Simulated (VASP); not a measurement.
# Sr4Ti3MnO12 (P4/mmm) in VASP: further runs

Sr4Ti3MnO12 is run at these levels: PBEsol+U; tasks: single point.

Everything below comes from runs of VASP 6.6.1. Logs are shortened: lines on timing, memory, paths and dates and some standing lists are left out, and cuts for length are marked.

## Step 1: The cell of the first run

The structure is tetragonal, space group P4/mmm (No. 123). The conventional cell has a = 5.520 Å, b = 5.520 Å, c = 7.807 Å, α = 90.00°, β = 90.00°, γ = 90.00°. Sr (site symmetry 2mm) has 12 O at 2.75 to 2.78 Å and 2 Mn at 3.37 Å and 6 Ti at 3.37 to 3.39 Å within 3.6 Å. Mn (site symmetry 4/mmm) has 6 O at 1.92 to 1.93 Å within 2.5 Å. Within 2.6 Å of Ti (site symmetry 4/mmm) lie 6 O at 1.95 to 1.98 Å. Ti (site symmetry 4/mmm) has 6 O at 1.94 to 1.98 Å within 2.6 Å. Ti (site symmetry 4/mmm) has 6 O at 1.95 to 1.96 Å within 2.6 Å. O (site symmetry 4mm) has 1 Mn at 1.92 Å and 1 Ti at 1.98 Å within 2.5 Å. O (site symmetry 4mm) has 2 Ti at 1.94 to 1.96 Å within 2.6 Å. O (site symmetry m2m) has 1 Mn at 1.93 Å and 1 Ti at 1.98 Å within 2.6 Å.

## Step 2: Single point, PBEsol+U, collinear spin, zero start

INCAR

```
SYSTEM = Sr4Ti3MnO12
PREC     = Accurate       ! precision mode
ENCUT    = 520            ! plane-wave cutoff, eV
EDIFF    = 1E-6           ! SCF threshold, eV
ISMEAR   = 0              ! smearing method
SIGMA    = 0.05           ! smearing width, eV
LREAL    = Auto         
LASPH    = .True.         ! aspherical terms in the spheres
NELM     = 150            ! most SCF steps
ALGO     = Normal         ! electronic algorithm
ISIF     = 2              ! what is computed and relaxed
LWAVE    = .False.        ! write WAVECAR
LCHARG   = .False.        ! write CHGCAR
ISPIN    = 2              ! spin polarisation
MAGMOM   = 0 0 0 0 0 0 0 0 0 0 0 0 0 0 0 0 0 0 0 0 ! initial moments
LORBIT   = 11             ! projections on sites
NUPDOWN  = 0.0            ! fixed moment
LMAXMIX  = 4              ! l up to which the mixer works
LDAU     = .True.         ! DFT+U
LDAUTYPE = 2            
LDAUL    = -1 2 -1 -1     ! shell
LDAUU    = 0 3.5 0 0      ! U, eV
LDAUJ    = 0 0 0 0      
LDAUPRINT= 1            
GGA      = PS             ! functional
NBANDS   = 100            ! bands
```

KPOINTS

```
regular mesh
0
Gamma
  3 3 2
  0 0 0
```

POSCAR

```
Sr4Ti3MnO12
1.0
    3.9033639000      3.9033639000      0.0000000000
   -3.9033639000      3.9033639000      0.0000000000
    0.0000000000      0.0000000000      7.8067278000
Sr Mn Ti O
4 1 3 12
Direct
    0.5000000000      0.0000000000      0.2472553929
    0.5000000000      0.0000000000      0.7527446071
    0.0000000000      0.5000000000      0.2472553929
    0.0000000000      0.5000000000      0.7527446071
    0.0000000000      1.0000000000      1.0000000000
    0.0000000000      1.0000000000      0.5000000000
    0.5000000000      0.5000000000      1.0000000000
    0.5000000000      0.5000000000      0.5000000000
    0.0000000000      1.0000000000      0.2458926305
    0.0000000000      1.0000000000      0.7541073695
    0.5000000000      0.5000000000      0.2488968831
    0.5000000000      0.5000000000      0.7511031169
    0.2467607490      0.7532392510      1.0000000000
    0.2498828414      0.7501171586      0.5000000000
    0.7532392510      0.2467607490      1.0000000000
    0.7501171586      0.2498828414      0.5000000000
    0.2467607490      0.2467607490      1.0000000000
    0.2498828414      0.2498828414      0.5000000000
    0.7532392510      0.7532392510      1.0000000000
    0.7501171586      0.7501171586      0.5000000000
```

Potentials or basis: VASP PAW PBE potentials, release 64 (Sr_sv, Mn_pv, Ti_sv, O).

On the command line:

```bash
cat potpaw_PBE.64/Sr_sv/POTCAR potpaw_PBE.64/Mn_pv/POTCAR potpaw_PBE.64/Ti_sv/POTCAR potpaw_PBE.64/O/POTCAR > POTCAR
mpirun -np 1 vasp_std > vasp.out
```

OUTCAR:

```text
SYSTEM = Sr4Ti3MnO12
   PREC = Accurate
   ENCUT = 520
   EDIFF = 1E-6
   ISMEAR = 0
   LREAL = Auto
   LASPH = .True.
   NELM = 150
   ISIF = 2
   ISPIN = 2
   LORBIT = 11
   NUPDOWN = 0.0
   GGA = PS

 ion  position               nearest neighbor table
   1  0.500  0.000  0.247-  13 2.75  15 2.75  17 2.75  19 2.75   9 2.76   9 2.76  11 2.76  11 2.76
                            16 2.78  20 2.78  14 2.78  18 2.78   7 3.37   5 3.37   5 3.37   7 3.37
   2  0.500  0.000  0.753-  13 2.75  15 2.75  17 2.75  19 2.75  10 2.76  10 2.76  12 2.76  12 2.76
                            16 2.78  20 2.78  14 2.78  18 2.78   7 3.37   5 3.37   5 3.37   7 3.37
   3  0.000  0.500  0.247-  13 2.75  15 2.75  17 2.75  19 2.75   9 2.76   9 2.76  11 2.76  11 2.76
                            16 2.78  20 2.78  14 2.78  18 2.78   5 3.37   5 3.37   7 3.37   7 3.37
   4  0.000  0.500  0.753-  13 2.75  15 2.75  17 2.75  19 2.75  10 2.76  10 2.76  12 2.76  12 2.76
                            16 2.78  20 2.78  14 2.78  18 2.78   5 3.37   5 3.37   7 3.37   7 3.37
   5  0.000  0.000  0.000-   9 1.92  10 1.92  13 1.93  15 1.93  17 1.93  19 1.93   3 3.37   4 3.37
                             1 3.37   2 3.37   3 3.37   4 3.37   1 3.37   2 3.37
   6  0.000  0.000  0.500-  14 1.95  16 1.95  18 1.95  20 1.95   9 1.98  10 1.98   3 3.39   4 3.39
                             1 3.39   2 3.39   3 3.39   4 3.39   1 3.39   2 3.39
   7  0.500  0.500  0.000-  11 1.94  12 1.94  13 1.98  15 1.98  17 1.98  19 1.98   3 3.37   4 3.37
                             1 3.37   2 3.37   1 3.37   2 3.37   3 3.37   4 3.37
   8  0.500  0.500  0.500-  14 1.95  16 1.95  18 1.95  20 1.95  11 1.96  12 1.96   3 3.39   4 3.39
                             1 3.39   2 3.39   1 3.39   2 3.39   3 3.39   4 3.39
   9  0.000  0.000  0.246-   5 1.92   6 1.98   1 2.76   3 2.76   3 2.76   1 2.76
  10  0.000  0.000  0.754-   5 1.92   6 1.98   2 2.76   4 2.76   4 2.76   2 2.76
  11  0.500  0.500  0.249-   7 1.94   8 1.96   1 2.76   3 2.76   1 2.76   3 2.76
  12  0.500  0.500  0.751-   7 1.94   8 1.96   2 2.76   4 2.76   2 2.76   4 2.76
  13  0.247  0.753  0.000-   5 1.93   7 1.98   3 2.75   4 2.75   1 2.75   2 2.75
  14  0.250  0.750  0.500-   6 1.95   8 1.95   3 2.78   4 2.78   1 2.78   2 2.78
  15  0.753  0.247  0.000-   5 1.93   7 1.98   3 2.75   4 2.75   1 2.75   2 2.75
  16  0.750  0.250  0.500-   6 1.95   8 1.95   3 2.78   4 2.78   1 2.78   2 2.78
  17  0.247  0.247  0.000-   5 1.93   7 1.98   3 2.75   4 2.75   1 2.75   2 2.75
  18  0.250  0.250  0.500-   6 1.95   8 1.95   3 2.78   4 2.78   1 2.78   2 2.78
  19  0.753  0.753  0.000-   5 1.93   7 1.98   3 2.75   4 2.75   1 2.75   2 2.75
  20  0.750  0.750  0.500-   6 1.95   8 1.95   3 2.78   4 2.78   1 2.78   2 2.78

  LATTYP: Found a simple tetragonal cell.
 ALAT       =     5.5201901663
 C/A-ratio  =     1.4142135624

  Lattice vectors:

 A1 = (   3.9033639000,   3.9033639000,   0.0000000000)
 A2 = (  -3.9033639000,   3.9033639000,   0.0000000000)
 A3 = (   0.0000000000,   0.0000000000,   7.8067278000)

Analysis of symmetry for initial positions (statically):
=====================================================================
 Subroutine PRICEL returns:
 Original cell was already a primitive cell.

 Routine SETGRP: Setting up the symmetry group for a
 simple tetragonal supercell.

[... 248 lines left out ...]
      1     -52.3800      1.00000
      2     -52.3644      1.00000
      3     -52.3024      1.00000
      4     -44.2542      1.00000
      5     -44.0659      1.00000
      6     -44.0659      1.00000
[... 559 lines left out ...]
     91       7.5006      0.00000
     92       7.7442      0.00000
 Fermi energy:         4.5815978240

 spin component 2

 k-point     1 :       0.0000    0.0000    0.0000
  band No.  band energies     occupation
      1     -52.3800      1.00000
      2     -52.3644      1.00000
      3     -52.3024      1.00000
      4     -44.2542      1.00000
      5     -44.0659      1.00000
      6     -44.0659      1.00000
[... 559 lines left out ...]
     91       7.5006      0.00000
     92       7.7442      0.00000
 [bands above 92 left out]

------------------------ aborting loop because EDIFF is reached ----------------------------------------

  FORCE on cell =-STRESS in cart. coord.  units (eV):
  Direction    XX          YY          ZZ          XY          YZ          ZX
  --------------------------------------------------------------------------------------
  -------------------------------------------------------------------------------------
  Total       -8.0554261     -8.0554261     -8.4064453      0.0000000      0.0000000      0.0000000
  in kB      -54.2527785    -54.2527785    -56.6168701      0.0000000      0.0000000      0.0000000
  external PRESSURE =     -55.0408090 kB  Pullay stress =       0.0000000 kB

 VOLUME and BASIS-vectors are now :
 -----------------------------------------------------------------------------
  energy-cutoff  :      520.00
  volume of cell :      237.89
      direct lattice vectors                 reciprocal lattice vectors
     3.903363900  3.903363900  0.000000000     0.128094642  0.128094642  0.000000000
    -3.903363900  3.903363900  0.000000000    -0.128094642  0.128094642  0.000000000
     0.000000000  0.000000000  7.806727800     0.000000000  0.000000000  0.128094642

 POSITION                                       TOTAL-FORCE (eV/Angst)
 -----------------------------------------------------------------------------------
      1.95168      1.95168      1.93026        -0.000000      0.000000     -0.031736
      1.95168      1.95168      5.87647        -0.000000      0.000000      0.031736
     -1.95168      1.95168      1.93026        -0.000000      0.000000     -0.031736
     -1.95168      1.95168      5.87647        -0.000000      0.000000      0.031736
      0.00000      0.00000      0.00000        -0.000000      0.000000     -0.000000
      0.00000      0.00000      3.90336        -0.000000      0.000000     -0.000000
[... 12 lines left out ...]
      0.00000      5.88033      0.00000        -0.000000      0.111867     -0.000000
      0.00000      5.85596      3.90336        -0.000000     -0.027135     -0.000000
 -----------------------------------------------------------------------------------
    total drift:                                0.000000     -0.000000     -0.000000

  FREE ENERGIE OF THE ION-ELECTRON SYSTEM (eV)
  ---------------------------------------------------
  free  energy   TOTEN  =      -159.4984534619 eV

  energy  without entropy=     -159.4690982776  energy(sigma->0) =     -159.48377587

 total charge

# of ion       s       p       d       tot
------------------------------------------
    1        1.997   5.759   0.203   7.959
    2        1.997   5.759   0.203   7.959
    3        1.997   5.759   0.203   7.959
    4        1.997   5.759   0.203   7.959
    5        0.332   6.433   4.935  11.700
    6        2.226   6.311   1.772  10.308
[... 12 lines left out ...]
   19        1.557   3.432   0.000   4.990
   20        1.560   3.467   0.000   5.027
--------------------------------------------------
tot         33.700  89.801  11.076 134.576

 magnetization (x)

# of ion       s       p       d       tot
------------------------------------------
    1        0.000   0.000   0.000   0.000
    2        0.000   0.000   0.000   0.000
    3        0.000   0.000   0.000   0.000
    4        0.000   0.000   0.000   0.000
    5        0.000   0.000   0.000   0.000
    6        0.000   0.000  -0.000   0.000
[... 12 lines left out ...]
   19       -0.000  -0.000   0.000  -0.000
   20       -0.000   0.000   0.000   0.000
--------------------------------------------------
tot         -0.000   0.000  -0.000   0.000
```

OSZICAR:

```text
N       E                     dE             d eps       ncg     rms          rms(c)
DAV:   1     0.207853940072E+04    0.20785E+04   -0.80798E+04  2432   0.177E+03
DAV:   2     0.166339571686E+03   -0.19122E+04   -0.17867E+04  2496   0.521E+02
DAV:   3    -0.173102013655E+03   -0.33944E+03   -0.32913E+03  2984   0.206E+02
DAV:   4    -0.197881951823E+03   -0.24780E+02   -0.24543E+02  3512   0.551E+01
[... 13 lines left out ...]
DAV:  18    -0.159498470404E+03    0.22198E-04   -0.71500E-05  3264   0.420E-02    0.661E-02
DAV:  19    -0.159498456358E+03    0.14046E-04   -0.24643E-05  3560   0.313E-02    0.268E-02
DAV:  20    -0.159498453322E+03    0.30357E-05   -0.87192E-06  3128   0.228E-02    0.108E-02
DAV:  21    -0.159498453462E+03   -0.13995E-06   -0.55330E-06  2936   0.121E-02
   1 F= -.15949845E+03 E0= -.15948378E+03  d E =-.293552E-01  mag=    -0.0000
```

stdout:

```text
POSCAR found type information on POSCAR SrMnTiO
 POSCAR found :  4 types and      20 ions
 scaLAPACK will be used
 -----------------------------------------------------------------------------
|                                                                             |
|                                                                             |
|     You enforced a specific xc type in the INCAR file but a different       |
|     I HOPE YOU KNOW WHAT YOU ARE DOING!                                     |
|                                                                             |
 -----------------------------------------------------------------------------

 LDA part: xc-table for (Slater+PW92), standard interpolation
 POSCAR, INCAR and KPOINTS ok, starting setup
 FFT: planning ... GRIDC
 FFT: planning ... GRID_SOFT
 FFT: planning ... GRID
 WAVECAR not read
 entering main loop
```

Run time: 5.3 min. Hardware: 1 thread of Intel Xeon 6975P-C (Granite Rapids), shared host; peak memory 0.5 GiB.

What came out:

```yaml
Free_energy: -159.4985 eV
Pressure: -5.5 GPa
Largest_force: 0.265 eV/Å
Net_moment: 0.00 μB per cell
Valence_electrons_inside_the_program's_atomic_spheres: Sr 7.96; Mn 11.70; Ti 10.31, 10.30, 10.33; O 4.99, 5.03 (each value once)
```

Forces in eV/Å, atoms in the order of the input:
```
Sr   0.000  0.000 -0.032
Sr   0.000  0.000  0.032
Sr   0.000  0.000 -0.032
Sr   0.000  0.000  0.032
Mn   0.000  0.000  0.000
Ti   0.000  0.000  0.000
Ti   0.000  0.000  0.000
Ti   0.000  0.000  0.000
O    0.000  0.000 -0.265
O    0.000  0.000  0.265
O    0.000  0.000  0.081
O    0.000  0.000 -0.081
O   -0.112  0.000  0.000
O    0.027  0.000  0.000
O    0.112  0.000  0.000
O   -0.027  0.000  0.000
O    0.000 -0.112  0.000
O    0.000  0.027  0.000
O    0.000  0.112  0.000
O    0.000 -0.027  0.000
```

Eigenvalues of the final occupation matrices:
```csv
site,spin,trace,eigenvalues
site 5 d,1,2.48,0.34 0.35 0.57 0.57 0.65
site 5 d,2,2.48,0.34 0.35 0.57 0.57 0.65
```

Caveat: the k points lie up to 0.40 Å⁻¹ apart; the PAW data sets were made with another functional, which shifts forces and pressure a little; the total moment is fixed, so each spin has its own Fermi level.

## Step 3: Single point, PBEsol+U, collinear spin

INCAR

```
PREC = Accurate
ENCUT = 520
EDIFF = 1E-6
ISMEAR = 0
SIGMA = 0.05
LREAL = Auto
LASPH = True
NELM = 150
ALGO = Normal
ISIF = 2
LWAVE = False
LCHARG = False
ISPIN = 2
MAGMOM = 0 0 0 0 0.87 0 0 0.01 0.04 0.04 0.01 0.01 -0.04 0 -0.04 0 -0.04 0 -0.04 0
LORBIT = 11
LMAXMIX = 4
LDAU = True
LDAUTYPE = 2
LDAUL = -1 2 -1 -1
LDAUU = 0 3.5 0 0
LDAUJ = 0 0 0 0
LDAUPRINT = 1
GGA = PS
NBANDS = 100
```

KPOINTS

```
Automatic mesh
0
Gamma
  3 3 2
```

POSCAR is that of step 2.

Potentials or basis: VASP PAW PBE potentials, release 64 (Sr_sv, Mn_pv, Ti_sv, O).

On the command line:

```bash
cat potpaw_PBE.64/Sr_sv/POTCAR potpaw_PBE.64/Mn_pv/POTCAR potpaw_PBE.64/Ti_sv/POTCAR potpaw_PBE.64/O/POTCAR > POTCAR
mpirun -np 1 vasp_std > vasp.out
```

Run time: 6.2 min. Hardware: 1 thread of Intel Xeon 6975P-C (Granite Rapids), shared host; peak memory 0.5 GiB.

The run converged. Its results:

* Free energy: -162.4618 eV
* Pressure: -4.6 GPa
* Largest force: 0.009 eV/Å
* Band gap on the k mesh: 0.98 eV
* Net moment: 3.00 μB per cell
* Site moments: Sr +0.00; Mn +2.92; Ti -0.01, +0.01 (each value once); O -0.01, +0.00 (each value once) μB
* Valence electrons inside the program's atomic spheres: Sr 7.96; Mn 11.60; Ti 10.29, 10.28, 10.32; O 5.00, 5.03 (each value once)

Forces in eV/Å, atoms in the order of the input:
```
Sr   0.000  0.000  0.008
Sr   0.000  0.000 -0.008
Sr   0.000  0.000  0.008
Sr   0.000  0.000 -0.008
Mn   0.000  0.000  0.000
Ti   0.000  0.000  0.000
Ti   0.000  0.000  0.000
Ti   0.000  0.000  0.000
O    0.000  0.000  0.004
O    0.000  0.000 -0.004
O    0.000  0.000 -0.006
O    0.000  0.000  0.006
O    0.009  0.000  0.000
O    0.003  0.000  0.000
O   -0.009  0.000  0.000
O   -0.003  0.000  0.000
O    0.000  0.009  0.000
O    0.000  0.003  0.000
O    0.000 -0.009  0.000
O    0.000 -0.003  0.000
```

Levels at points of the mesh, in eV from the valence-band top:
Spin up:
| k point | band 79 | band 80 | band 81 | band 82 | band 83 | band 84 | band 85 | band 86 |
| --- | --- | --- | --- | --- | --- | --- | --- | --- |
| (0.00, 0.00, 0.00) | -0.16 | -0.03 | -0.03 | -0.01 | 0.98 | 1.26 | 1.83 | 2.30 |
| (0.00, 0.00, 0.50) | -0.46 | -0.46 | -0.14 | -0.03 | 0.98 | 1.84 | 2.05 | 2.76 |
Spin down:
```tsv
k point	band 77	band 78	band 79	band 80	band 81	band 82
(0.00, 0.00, 0.00)	0.00	0.00	0.00	1.67	1.69	1.69
(0.00, 0.00, 0.50)	-0.60	-0.08	-0.03	1.70	1.84	2.63
```

Eigenvalues of the final occupation matrices:
```tsv
site	spin	trace	eigenvalues
site 5 d	1	3.86	0.49 0.49 0.96 0.96 0.96
site 5 d	2	0.97	0.11 0.12 0.12 0.31 0.32
```

Caveat: the cell stands under tension; the PAW data sets were made with another functional, which shifts forces and pressure a little; a cell with one magnetic atom can't hold antiferromagnetic order, which such compounds often take.
